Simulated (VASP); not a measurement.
# SnGe (an interface model) in VASP: single point with PBEsol

Aim: the single point of SnGe (an interface model) with PBEsol.

Program: VASP 6.6.1. These are calculated values, not measurements. Logs are shortened: lines on timing, memory, paths and dates and some standing lists are left out, and cuts for length are marked.

## 1. The cell of the first run

The cell holds layers of an interface, 4 atoms: a = 4.013 Å, b = 4.013 Å, c = 6.645 Å, α = 90.00°, β = 90.00°, γ = 90.00°.

## 2. Single point, PBEsol

Contents of INCAR:

```
SYSTEM = SnGe
ALGO = Normal
EDIFF = 1E-6
ENCUT = 410
GGA = PS
GGA_COMPAT = .FALSE.
ISIF = 2
ISMEAR = -1
LASPH = .TRUE.
LCHARG = .FALSE.
LREAL = .FALSE.
LWAVE = .FALSE.
NBANDS = 36
NELM = 120
PREC = Accurate
SIGMA = 0.05
```

Contents of KPOINTS:

```
k-points
0
G
  6 6 4
  0 0 0
```

Contents of POSCAR:

```
SnGe
1.0
    2.8377960000      2.8377960000      0.0000000000
   -2.8377960000      2.8377960000      0.0000000000
    0.0000000000      0.0000000000      6.6449936849
Ge Sn
2 2
Direct
    0.0000000000      0.0000000000      0.9893800000
    0.5000000000      0.0000000000      0.2018520000
    0.0000000000      0.5000000000      0.7412740000
    0.5000000000      0.5000000000      0.4499580000
```

Potentials or basis: VASP PAW PBE potentials, release 64 (Ge_d, Sn_d).

On the command line:

```console
> cat potpaw_PBE.64/Ge_d/POTCAR potpaw_PBE.64/Sn_d/POTCAR > POTCAR
> mpirun -np 1 vasp_std > vasp.out
```

OUTCAR:

```text
SYSTEM = SnGe
   EDIFF = 1E-6
   ENCUT = 410
   GGA = PS
   ISIF = 2
   ISMEAR = -1
   LASPH = .TRUE.
   LREAL = .FALSE.
   NELM = 120
   PREC = Accurate

 ion  position               nearest neighbor table
   1  0.000  0.000  0.989-   2 2.45   2 2.45   3 2.60   3 2.60
   2  0.500  0.000  0.202-   1 2.45   1 2.45   4 2.60   4 2.60
   3  0.000  0.500  0.741-   1 2.60   1 2.60   4 2.79   4 2.79
   4  0.500  0.500  0.450-   2 2.60   2 2.60   3 2.79   3 2.79

  LATTYP: Found a simple tetragonal cell.
 ALAT       =     4.0132495904
 C/A-ratio  =     1.6557638729

  Lattice vectors:

 A1 = (   2.8377960000,   2.8377960000,   0.0000000000)
 A2 = (  -2.8377960000,   2.8377960000,   0.0000000000)
 A3 = (   0.0000000000,   0.0000000000,   6.6449936849)

Analysis of symmetry for initial positions (statically):
=====================================================================
 Subroutine PRICEL returns:
 Original cell was already a primitive cell.

 Routine SETGRP: Setting up the symmetry group for a
 simple tetragonal supercell.

 Subroutine GETGRP returns: Found  8 space group operations
 (whereof  4 operations were pure point group operations)
 out of a pool of 16 trial point group operations.

The static configuration has the point symmetry C_2v.
 The point group associated with its full space group is D_2h.

Analysis of symmetry for dynamics (positions and initial velocities):
=====================================================================
 Subroutine PRICEL returns:
 Original cell was already a primitive cell.

 Routine SETGRP: Setting up the symmetry group for a
 simple tetragonal supercell.

 Subroutine GETGRP returns: Found  8 space group operations
 (whereof  4 operations were pure point group operations)
 out of a pool of 16 trial point group operations.

The dynamic configuration has the point symmetry C_2v.
 The point group associated with its full space group is D_2h.

 Subroutine INISYM returns: Found  8 space group operations
 (whereof  4 operations are pure point group operations),
 and found     1 'primitive' translations

----------------------------------------------------------------------------------------

                                     Primitive cell

  volume of cell :     107.0254

  direct lattice vectors                    reciprocal lattice vectors
     2.837796000  2.837796000  0.000000000     0.176193074  0.176193074  0.000000000
    -2.837796000  2.837796000  0.000000000    -0.176193074  0.176193074  0.000000000
     0.000000000  0.000000000  6.644993685     0.000000000  0.000000000  0.150489233
[... 89 lines left out ...]
   LREAL  =      F    real-space projection
   EDIFFG = 0.1E-04   stopping-criterion for IOM
   NSW    =      0    number of steps for IOM
   IBRION =     -1    ionic relax: 0-MD 1-quasi-New 2-CG
   NFREE  =      0    steps in history (QN), initial steepest desc. (CG)
   ISIF   =      2    stress and relaxation
   ISYM   =      2    0-nonsym 1-usesym 2-fastsym
   POTIM  = 0.5000    time-step for ionic-motion
   TEBEG  =    0.0;   TEEND  =   0.0 temperature during run
   PSTRESS=    0.0 pullay stress
   NELECT =      56.0000    total number of electrons
   NUPDOWN=      -1.0000    fix difference up-down
   EMIN   =  10.00;   EMAX   =-10.00  energy-range for DOS
   EFERMI =   0.00;   METHOD = LEGACY
   ISMEAR =    -1;   SIGMA  =   0.05  broadening in eV -4-tet -1-fermi 0-gaus
   EFERMI_NEDOS =   21; number of points for ismear=-14 and -15
   IALGO  =     38    algorithm
   IMIX   =      4    mixing-type and parameters
     AMIX     =   0.40;   BMIX     =  1.00
     AMIX_MAG =   1.60;   BMIX_MAG =  1.00
  volume/ion in A,a.u.               =      26.76       180.56
  Fermi-wavevector in a.u.,A,eV,Ry     =   1.319194  2.492914 23.677835  1.740272
  Thomas-Fermi vector in A             =   2.449109
   LORBIT       =      0    0 simple, 1 ext, 2 COOP (PROOUT), +10 PAW based schemes
   GGA     = PS    functional components
   LHFCALC =     F    Hartree Fock is set to
   AEXX    =    0.0000 exact exchange contribution
   IVDW    =     0    specifies the selected vdW correction
   LEPSILON=     F    determine dielectric tensor
   LRPA    =     F    only Hartree local field effects (RPA)
 non-spin polarized calculation
  energy-cutoff  :      410.00
  volume of cell :      107.03
 maximum number of plane-waves:      2045
 NGX is ok and might be reduce to    28
   NGX = 13   NGY = 13   NGZ = 21

 number of electron      55.9999970 magnetization

 Free energy of the ion-electron system (eV)
  ---------------------------------------------------
  ext. energy  EPLUGINS =         0.00000000
  ---------------------------------------------------
  free energy    TOTEN  =       -17.74653452 eV

  energy without entropy =      -17.73722557  energy(sigma->0) =      -17.74188004

 E-fermi :   6.0679     XC(G=0):  -9.8248

 val. band max:        6.0442509941   @ k =   0.3333   0.3333   0.0000
 cond. band min:       6.1400852896   @ k =   0.0000   0.5000   0.0000
 fundamental gap:      0.0958342955
 Fermi energy:         6.0679203654

 k-point     1 :       0.0000    0.0000    0.0000
  band No.  band energies     occupation
      1     -18.9879      2.00000
      2     -18.9189      2.00000
      3     -18.8987      2.00000
      4     -18.8757      2.00000
      5     -18.8743      2.00000
      6     -18.8320      2.00000
[... 925 lines left out ...]
     35      11.0498      0.00000
     36      12.3921      0.00000

 [... further k-points ...]

------------------------ aborting loop because EDIFF is reached ----------------------------------------

  FORCE on cell =-STRESS in cart. coord.  units (eV):
  Direction    XX          YY          ZZ          XY          YZ          ZX
  --------------------------------------------------------------------------------------
  -------------------------------------------------------------------------------------
  Total        3.7770817      3.7770817     -0.1859209     -0.9961506      0.0000000      0.0000000
  in kB       56.5431558     56.5431558     -2.7832476    -14.9124383      0.0000000      0.0000000
  external PRESSURE =      36.7676880 kB  Pullay stress =       0.0000000 kB

 VOLUME and BASIS-vectors are now :
 -----------------------------------------------------------------------------
  energy-cutoff  :      410.00
  volume of cell :      107.03
      direct lattice vectors                 reciprocal lattice vectors
     2.837796000  2.837796000  0.000000000     0.176193074  0.176193074  0.000000000
    -2.837796000  2.837796000  0.000000000    -0.176193074  0.176193074  0.000000000
     0.000000000  0.000000000  6.644993685     0.000000000  0.000000000  0.150489233

 POSITION                                       TOTAL-FORCE (eV/Angst)
 -----------------------------------------------------------------------------------
      0.00000      0.00000      6.57442         0.000000     -0.000000     -0.001776
      1.41890      1.41890      1.34131         0.000000     -0.000000      0.001776
     -1.41890      1.41890      4.92576        -0.000000      0.000000     -0.020231
      0.00000      2.83780      2.98997         0.000000      0.000000      0.020231
 -----------------------------------------------------------------------------------
    total drift:                               -0.000000      0.000000     -0.000010

  FREE ENERGIE OF THE ION-ELECTRON SYSTEM (eV)
  ---------------------------------------------------
  free  energy   TOTEN  =       -17.7465345184 eV

  energy  without entropy=      -17.7372255698  energy(sigma->0) =      -17.74188004
```

Wall time 2.9 min (1 thread of Intel Xeon 8259CL, shared host); peak memory 0.25 GiB.

Results:

```yaml
Free_energy: -17.7465 eV
Pressure: 3.7 GPa
Largest_force: 0.020 eV/Å
Band_gap_on_the_k_mesh: zero (band 28 reaches 6.46 eV, above the bottom of band 29 at 5.50 eV)
```

Forces in eV/Å, atoms in the order of the input:
```
Ge   0.000  0.000 -0.002
Ge   0.000  0.000  0.002
Sn   0.000  0.000 -0.020
Sn   0.000  0.000  0.020
```

Caveat: the PAW data sets were made with another functional, which shifts forces and pressure a little; spin-orbit coupling is left out, which moves the levels of the heavy elements.
